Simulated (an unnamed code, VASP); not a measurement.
## InSe2: VASP beside the unnamed code

File INCAR:

```
SYSTEM = InSe2
PREC = Accurate
ENCUT = 500
EDIFF = 1E-6
ISMEAR = 0
SIGMA = 0.15
LREAL = .False.
LASPH = .True.
NELM = 120
ALGO = Normal
ISIF = 2
LWAVE = .False.
LCHARG = .True.
GGA = PS
LELF = .True.
LVHAR = .True.
NBANDS = 34
GGA_COMPAT = .False.
```

Contents of KPOINTS:

```
Automatic mesh
0
Gamma
  10 10 4
  0 0 0
```

File POSCAR:

```
InSe2
1.0
    3.8326248902      0.0000000000      0.0000000000
    0.0000000000      3.8326248902      0.0000000000
    0.0000000000      0.0000000000      9.3391386540
In Se
2 4
Direct
    0.0138133146      0.5000000000      0.7051305665
    0.5138133146      0.0000000000      0.2948694335
    0.0112265953      0.5000000000      0.3669976376
    0.5112265953      0.0000000000      0.6330023624
   -0.0313101343      0.0000000000     -0.0115642356
    0.4686898657      0.5000000000      0.0115642356
```

Input for the unnamed code:

```yaml
crystal:
  lattice:
    - [3.8326248902, 0.0, 0.0]
    - [0.0, 3.8326248902, 0.0]
    - [0.0, 0.0, 9.339138654]
  atoms:
    - { symbol: In, position: [0.0138133146, 0.5, 0.7051305665] }
    - { symbol: In, position: [0.5138133146, 0.0, 0.2948694335] }
    - { symbol: Se, position: [0.0112265953, 0.5, 0.3669976376] }
    - { symbol: Se, position: [0.5112265953, 0.0, 0.6330023624] }
    - { symbol: Se, position: [-0.0313101343, 0.0, -0.0115642356] }
    - { symbol: Se, position: [0.4686898657, 0.5, 0.0115642356] }
basis:
  ecutwfc: 420
kpoints:
  mp_grid: { grid: [10, 10, 4] }
hamiltonian:
  xc: pbesol
  pseudopotentials: { kind: paw, paw: { folder: soft_1 } }
scf:
  occupations: { method: gaussian, width: 0.15 }
output:
  forces: true
  stress: true
  eigenvalues: true
```

Change from the starting cell: mode 1 frozen in at -0.108 Å and mode 2 at -0.120 Å (largest displacements).

Alike in both runs: task single point; functional PBEsol; k mesh 10 × 10 × 4; occupations gaussian, width 0.15 eV; no spin polarisation.

```csv
,VASP,unnamed code
version,VASP 6.6.1,unnamed code
potentials or method,"VASP PAW PBE potentials, release 64 (In_d, Se)","scalar-relativistic, plane waves, PAW"
plane-wave cutoff (eV),500,420
valence electrons in the cell,50,90
```

```csv
,VASP,unnamed code,unnamed code less VASP
gap on the k mesh at the Fermi level (eV),none,none,-
pressure (GPa),0.1,0.0,-0.09
"traceless stress, the component that is largest in VASP (GPa)",-0.75,-0.78,-0.027
rms of the force components (eV/Å),0.019,0.019,+0.0002
```

VASP's potentials were made for PBE, not for PBEsol, and the unnamed code warns of the same on its side. Atom by atom the forces differ by 0.001 eV/Å (rms over components). A gap of «none» marks a metal or a gap that the smearing closes. VASP's potentials hold 50 valence electrons a cell and the unnamed code's 90, so a difference there can come from the potentials and not from the codes.

Cost of the runs:

|  | VASP | unnamed code |
| --- | --- | --- |
| wall time | not given | 24 s |
| run on | 1 core | 4 threads |
| processor | virtual AMD Turin | Arm Neoverse V2 |
| launch command | `mpirun -np 1 vasp_std > vasp.out` | `dft run input.yaml --threads 4 --pin off --max-ram 8192MiB --backend cpu --events-out ev --progress --plain --runs-dir out` |

Each run was timed once on a host shared with other jobs, which can slow it. A time includes anything else that the run computed. The unnamed code was a development build.
